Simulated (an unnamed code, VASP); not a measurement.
## Mg2Si in VASP and in the unnamed code

```
CELL_PARAMETERS angstrom
0.00000 3.16897 3.16897
3.16897 0.00000 3.16897
3.16897 3.16897 0.00000
ATOMIC_POSITIONS crystal
Mg 0.25000 0.25000 0.25000
Mg 0.75000 0.75000 0.75000
Si 0.00000 0.00000 0.00000
```

Alike in both runs: task single point; functional LDA; k mesh 6 × 6 × 6; no spin polarisation.

|  | VASP | unnamed code |
| --- | --- | --- |
| version | VASP 6.6.1 | unnamed code |
| potentials or method | VASP PAW LDA potentials, release 64 (Mg, Si) | plane waves |
| plane-wave cutoff (eV) | 600 | 420 |
| occupations | gaussian, width 0.01 eV | fixed |
| valence electrons in the cell | 8 | 24 |

|  | VASP | unnamed code | unnamed code less VASP |
| --- | --- | --- | --- |
| gap on the k mesh at the Fermi level (eV) | 0.15 | 0.15 | +0.001 |
| pressure (GPa) | -2.3 | -2.1 | +0.28 |

LDA's correlation is that of Perdew and Zunger in VASP and of Perdew and Wang (1992) in the unnamed code. VASP's potentials hold 8 valence electrons a cell and the unnamed code's 24, so a difference there can come from the potentials and not from the codes.

Run times:

- unnamed code: 0.36 s of wall time on 4 threads of an Arm Neoverse V2, started by `dft run input.yaml --threads 4 --pin off --max-ram 5529MiB --backend cpu --events-out ev --progress --plain --runs-dir out`.

Each time is that of a single run on a host shared with other jobs, which can slow it. A time includes anything else that the run computed. The unnamed code was a development build. These times show the scale of the cost.
